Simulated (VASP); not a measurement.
Set up this calculation in VASP 6.6.1, as the native input.

* Task: single point
* Functional: PBE
* Potentials or basis: VASP PAW PBE potentials, release 64 (Ba_sv, F_h)
* Cutoff: 910 eV
* k mesh: 2 × 4 × 4
* Occupations: fermi-dirac, width 0.1 eV
* Spin: no spin polarisation
* Dipole correction: no
* Further INCAR settings: ALGO = Normal; EDIFF = 1e-06; NBANDS = 33

The structure of BaF2 lies in POSCAR:

```
BaF2
1.0
   -3.1321080000      6.2566140000      3.1575960000
    3.1431740000      0.0029920000      3.1626770000
    3.1346410000      3.1238100000      0.0115260000
Ba F
2 4
Direct
    0.9965282888      0.0392177963      0.9784000362
    0.4941285398      0.5090839410      0.0192285322
    0.1060724574      0.3026069386      0.3468703852
    0.6641098608      0.8536440388      0.1737803659
    0.3473668109      0.1809923111      0.6749720433
    0.8493336858      0.6827000547      0.7023763711
```

These files were run (other wordings do the same):

INCAR

```
SYSTEM = BaF2
ALGO = Normal
EDIFF = 1E-6
ENCUT = 910
GGA = PE
GGA_COMPAT = .False.
ISIF = 2
ISMEAR = -1
LASPH = .True.
LCHARG = .False.
LREAL = .False.
LWAVE = .False.
NBANDS = 33
NELM = 120
PREC = Accurate
SIGMA = 0.1
```

KPOINTS

```
k-points
0
Gamma
  2 4 4
  0 0 0
```

Potentials or basis: VASP PAW PBE potentials, release 64 (Ba_sv, F_h).

Run with:

```sh
$ cat potpaw_PBE.64/Ba_sv/POTCAR potpaw_PBE.64/F_h/POTCAR > POTCAR
$ mpirun -np 1 vasp_std > vasp.out
```

It gave:

- Pressure: 5.1 GPa
- Largest force: 2.783 eV/Å
- Band gap on the k mesh: 5.48 eV (least direct gap 5.52 eV)

Caveat: the k points lie up to 0.43 Å⁻¹ apart; the cutoff is under 1.25 times the usual one of these potentials, so pressure, stress and relaxed cells hold a basis-set (Pulay) error; spin-orbit coupling is left out, which moves the levels of the heavy elements; forces of over 1 eV/Å act on the atoms, so gaps and moduli don't describe the material at rest.

Wall time 5 min on 1 thread of Intel(R) Xeon(R) Platinum 8259CL CPU @ 2.50GHz (Skylake/Cascade Lake), on a shared host, peak memory 0.48 GiB.
